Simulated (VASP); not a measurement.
# Al in VASP: single point with PBEsol

Aim: the single point of Al with PBEsol.

Everything below comes from runs of VASP 6.6.1. Logs are shortened: lines on timing, memory, paths and dates and some standing lists are left out, and cuts for length are marked.

**1. The cell of the first run**

The cell holds a slab with vacuum, 19 atoms: a = 5.728 Å, b = 8.591 Å, c = 15.677 Å, α = 90.00°, β = 90.00°, γ = 60.00°.

**2. Single point, PBEsol**

File INCAR:

```
SYSTEM = Al
  ALGO = Normal
  EDIFF = 1E-6
  ENCUT = 400
  GGA = PS
  GGA_COMPAT = .FALSE.
  ISIF = 2
  ISMEAR = -1
  LASPH = .TRUE.
  LCHARG = .FALSE.
  LREAL = .FALSE.
  LWAVE = .FALSE.
  NBANDS = 44
  NELM = 120
  NELMDL = -8
  PREC = Accurate
  SIGMA = 0.15
```

File KPOINTS:

```
k-points
0
G
  3 2 1
  0 0 0
```

File POSCAR:

```
Al
1.0
    5.7275650000      0.0000000000      0.0000000000
    4.2956740000      7.4403250000      0.0000000000
    0.0000000000      0.0000000000     15.6765370000
Al
19
Direct
    0.1666684695      0.1111107378      0.0637895984
    0.6666715249      0.1111107378      0.0637895984
    0.1666708227      0.4444429511      0.0637895984
    0.6666738781      0.4444429511      0.0637895984
    0.1666731759      0.7777751644      0.0637895984
    0.6666762313      0.7777751644      0.0637895984
   -0.1799337102      0.2460107589      0.2081008070
    0.3083604372      0.2127595233      0.2119536987
   -0.2314564803      0.5932670952      0.2246669657
    0.3274496805      0.5381485352      0.2164891392
   -0.2154205318      0.9245429467      0.2092745356
    0.3093895639      0.8775691922      0.2137717023
   -0.0653918291     -0.0140988465      0.3599455671
    0.4327560098     -0.0362080957      0.3738516995
   -0.0122348882      0.3058602951      0.3697500283
    0.4935204642      0.2911835168      0.3557737273
   -0.0297380388      0.6121103581      0.3621590661
    0.3915848795      0.6627533071      0.3647042711
    0.1197435333      0.8129483591      0.5098256075
```

Potentials or basis: VASP PAW PBE potentials, release 64 (Al).

Started as:

```sh
$ cat potpaw_PBE.64/Al/POTCAR > POTCAR
$ mpirun -np 1 vasp_std > vasp.out
```

OUTCAR:

```text
SYSTEM = Al
   EDIFF = 1E-6
   ENCUT = 400
   GGA = PS
   ISIF = 2
   ISMEAR = -1
   LASPH = .TRUE.
   LREAL = .FALSE.
   NELM = 120
   NELMDL = -8
   PREC = Accurate

 ion  position               nearest neighbor table
   1  0.167  0.111  0.064-   8 2.74   7 2.85   4 2.86   2 2.86   3 2.86   5 2.86   2 2.86   6 2.86
                            12 2.93
   2  0.667  0.111  0.064-  11 2.67   1 2.86   3 2.86   4 2.86   6 2.86   5 2.86   1 2.86   7 2.87
                             8 2.93
   3  0.167  0.444  0.064-  10 2.82   6 2.86   4 2.86   2 2.86   5 2.86   1 2.86   4 2.86   8 2.90
                             9 3.21
   4  0.667  0.444  0.064-   7 2.70   1 2.86   3 2.86   5 2.86   6 2.86   2 2.86   3 2.86  10 2.93
                             9 3.01
   5  0.167  0.778  0.064-  12 2.76   6 2.86   4 2.86   3 2.86   1 2.86   2 2.86   6 2.86  11 2.97
                            10 2.99
   6  0.667  0.778  0.064-  11 2.85   3 2.86   5 2.86   4 2.86   2 2.86   5 2.86   1 2.86   9 2.88
                            12 2.95
   7  0.820  0.246  0.208-   8 2.67  10 2.68   4 2.70   1 2.85  15 2.85   9 2.86  11 2.87   2 2.87
                            16 2.88  12 3.00   8 3.08  13 3.10
   8  0.308  0.213  0.212-  11 2.61   7 2.67  16 2.72   1 2.74  10 2.85  12 2.88   3 2.90   2 2.93
                            15 2.94   7 3.08  14 3.16   9 3.19
   9  0.769  0.593  0.225-  17 2.49  12 2.55  10 2.80   7 2.86   6 2.88  11 2.90  18 2.92  10 3.00
[... 4 lines left out ...]
                             5 2.97  14 3.19  10 3.22  17 3.35
  12  0.309  0.878  0.214-   9 2.55   5 2.76  14 2.81  11 2.83  10 2.87   8 2.88  18 2.89   1 2.93
                            11 2.95   6 2.95  13 2.95   7 3.00
  13  0.935  0.986  0.360-  16 2.58  11 2.65  19 2.70  18 2.70  14 2.77  15 2.92  12 2.95  14 2.98
                             7 3.10  17 3.11
  14  0.433  0.964  0.374-  18 2.72  15 2.77  13 2.77  12 2.81  13 2.98  16 3.02  17 3.06   8 3.16
                            11 3.19
  15  0.988  0.306  0.370-  17 2.59  14 2.77  16 2.84   7 2.85  16 2.90  13 2.92   8 2.94   9 3.12
                            18 3.26
  16  0.494  0.291  0.356-  13 2.58   8 2.72  15 2.84  10 2.86   7 2.88  17 2.89  15 2.90  18 2.95
                            14 3.02
  17  0.970  0.612  0.362-   9 2.49  15 2.59  18 2.66  16 2.89  10 2.92  14 3.06  13 3.11  18 3.12
                            19 3.25  11 3.35
  18  0.392  0.663  0.365-  17 2.66  10 2.66  19 2.69  13 2.70  14 2.72  12 2.89   9 2.92  16 2.95
                            17 3.12  15 3.26
  19  0.120  0.813  0.510-  18 2.69  13 2.70  17 3.25

  LATTYP: Found a simple monoclinic cell.
 ALAT       =     5.7275650000
 B/A-ratio  =     2.7370334514
 C/A-ratio  =     1.3228756151
 COS(beta)  =    -0.1889822093

  Lattice vectors:

 A1 = (   5.7275650000,   0.0000000000,   0.0000000000)
 A2 = (   0.0000000000,   0.0000000000, -15.6765370000)
 A3 = (  -1.4318910000,   7.4403250000,   0.0000000000)

Analysis of symmetry for initial positions (statically):
[... 169 lines left out ...]
   NUPDOWN=      -1.0000    fix difference up-down
   EMIN   =  10.00;   EMAX   =-10.00  energy-range for DOS
   EFERMI =   0.00;   METHOD = LEGACY
   ISMEAR =    -1;   SIGMA  =   0.15  broadening in eV -4-tet -1-fermi 0-gaus
   EFERMI_NEDOS =   21; number of points for ismear=-14 and -15
   IALGO  =     38    algorithm
   IMIX   =      4    mixing-type and parameters
     AMIX     =   0.40;   BMIX     =  1.00
     AMIX_MAG =   1.60;   BMIX_MAG =  1.00
  volume/ion in A,a.u.               =      35.16       237.28
  Fermi-wavevector in a.u.,A,eV,Ry     =   0.720713  1.361950  7.067239  0.519427
  Thomas-Fermi vector in A             =   1.810236
   LORBIT       =      0    0 simple, 1 ext, 2 COOP (PROOUT), +10 PAW based schemes
   GGA     = PS    functional components
   LHFCALC =     F    Hartree Fock is set to
   AEXX    =    0.0000 exact exchange contribution
   IVDW    =     0    specifies the selected vdW correction
   LEPSILON=     F    determine dielectric tensor
   LRPA    =     F    only Hartree local field effects (RPA)
 non-spin polarized calculation
  energy-cutoff  :      400.00
  volume of cell :      668.05
 maximum number of plane-waves:     12139
 NGX is ok and might be reduce to    40

 number of electron      56.9999999 magnetization

 Free energy of the ion-electron system (eV)
  ---------------------------------------------------
  ext. energy  EPLUGINS =         0.00000000
  ---------------------------------------------------
  free energy    TOTEN  =       -71.29153064 eV

  energy without entropy =      -70.65150767  energy(sigma->0) =      -70.97151916

 E-fermi :   1.5153     XC(G=0):  -6.0892

 val. band max:        1.4271321716   @ k =   0.0000   0.5000   0.0000
 cond. band min:       1.5295047763   @ k =   0.3333   0.0000   0.0000
 fundamental gap:      0.1023726048
 Fermi energy:         1.5153087543

 k-point     1 :       0.0000    0.0000    0.0000
  band No.  band energies     occupation
      1      -8.7958      2.00000
      2      -7.1946      2.00000
      3      -6.1978      2.00000
      4      -6.1381      2.00000
      5      -5.0373      2.00000
      6      -4.5662      2.00000
[... 161 lines left out ...]
     39       3.8378      0.00000
     40       4.0488      0.00000
 [bands above 40 left out]

------------------------ aborting loop because EDIFF is reached ----------------------------------------

  FORCE on cell =-STRESS in cart. coord.  units (eV):
  Direction    XX          YY          ZZ          XY          YZ          ZX
  --------------------------------------------------------------------------------------
  -------------------------------------------------------------------------------------
  Total       -4.7891410     -4.9791970     -0.9183954     -1.5054793      0.1582697      3.7445508
  in kB      -11.4856649    -11.9414709     -2.2025625     -3.6105496      0.3795739      8.9804530
  external PRESSURE =      -8.5432328 kB  Pullay stress =       0.0000000 kB

 VOLUME and BASIS-vectors are now :
 -----------------------------------------------------------------------------
  energy-cutoff  :      400.00
  volume of cell :      668.05
      direct lattice vectors                 reciprocal lattice vectors
     5.727565000  0.000000000  0.000000000     0.174594265 -0.100802054  0.000000000
     4.295674000  7.440325000  0.000000000     0.000000000  0.134402731  0.000000000
     0.000000000  0.000000000 15.676537000     0.000000000  0.000000000  0.063789598

 POSITION                                       TOTAL-FORCE (eV/Angst)
 -----------------------------------------------------------------------------------
      1.43190      0.82670      1.00000        -0.148284     -0.106733     -0.110060
      4.29570      0.82670      1.00000         0.015587      0.132150     -0.161369
      2.86380      3.30680      1.00000        -0.050771      0.020128      0.213857
      5.72760      3.30680      1.00000         0.012999      0.257889     -0.010689
      4.29570      5.78690      1.00000        -0.137335     -0.046850      0.122035
      7.15950      5.78690      1.00000        -0.033790     -0.040119      0.213367
[... 11 lines left out ...]
      5.08980      4.93110      5.71730         0.818289     -0.682207      0.116978
      4.17800      6.04860      7.99230        -0.093300     -0.100833     -0.441326
 -----------------------------------------------------------------------------------
    total drift:                               -0.000003      0.000005      0.000170

  FREE ENERGIE OF THE ION-ELECTRON SYSTEM (eV)
  ---------------------------------------------------
  free  energy   TOTEN  =       -71.2915306430 eV

  energy  without entropy=      -70.6515076743  energy(sigma->0) =      -70.97151916
```

OSZICAR:

```text
N       E                     dE             d eps       ncg     rms          rms(c)
DAV:   1     0.114746546827E+03    0.11475E+03   -0.15286E+04   352   0.765E+02
DAV:   2    -0.642251987600E+02   -0.17897E+03   -0.17036E+03   432   0.138E+02
DAV:   3    -0.748755634314E+02   -0.10650E+02   -0.10323E+02   456   0.309E+01
[... 14 lines left out ...]
DAV:  18    -0.712911876017E+02   -0.12912E-02   -0.33859E-04   416   0.662E-02    0.126E-02
DAV:  19    -0.712914743766E+02   -0.28677E-03   -0.48838E-05   408   0.262E-02    0.791E-03
DAV:  20    -0.712915280164E+02   -0.53640E-04   -0.13880E-05   408   0.116E-02    0.282E-03
DAV:  21    -0.712915299809E+02   -0.19644E-05   -0.10972E-06   352   0.346E-03    0.108E-03
DAV:  22    -0.712915306430E+02   -0.66214E-06   -0.25788E-07   272   0.196E-03
   1 F= -.71291531E+02 E0= -.70971519E+02  d E =-.640023E+00
```

stdout:

```text
POSCAR found type information on POSCAR Al
 POSCAR found :  1 types and      19 ions
 scaLAPACK will be used
 -----------------------------------------------------------------------------
|                                                                             |
|                                                                             |
[... 32 lines left out ...]
|     Results are often still useful ...                                      |
|                                                                             |
 -----------------------------------------------------------------------------

 POSCAR, INCAR and KPOINTS ok, starting setup
 FFT: planning ... GRIDC
 FFT: planning ... GRID_SOFT
 FFT: planning ... GRID
 WAVECAR not read
 entering main loop
```

It took 2.6 min on 1 thread of Intel Xeon 8481C, shared host; peak memory 0.53 GiB.

Results:

| Property | Result |
| --- | --- |
| Free energy | -71.2915 eV |
| Largest force | 1.403 eV/Å |
| Band gap on the k mesh | zero (an odd number of electrons rules out a gap without spin polarisation) |

Forces in eV/Å, atoms in the order of the input:
```
Al  -0.148 -0.107 -0.110
Al   0.016  0.132 -0.161
Al  -0.051  0.020  0.214
Al   0.013  0.258 -0.011
Al  -0.137 -0.047  0.122
Al  -0.034 -0.040  0.213
Al  -0.196 -0.545  0.310
Al  -0.016  0.588  0.152
Al   0.276 -0.951 -0.934
Al  -0.642  0.338 -0.389
Al   0.107 -0.888  0.113
Al  -0.477  0.785 -0.008
Al   0.026  0.012 -0.039
Al   0.615  0.095 -0.140
Al  -0.343 -0.304 -0.297
Al  -0.196  0.599  0.265
Al   0.463  0.838  1.026
Al   0.818 -0.682  0.117
Al  -0.093 -0.101 -0.441
```

Caveat: the k points lie up to 0.42 Å⁻¹ apart, too coarse for converged energies and pressures of a metal; there is no dipole correction, which matters where the two faces differ; the PAW data sets were made with another functional, which shifts forces and pressure a little.

The gap in the log of VASP goes by the Fermi energy; the results here count the filled bands.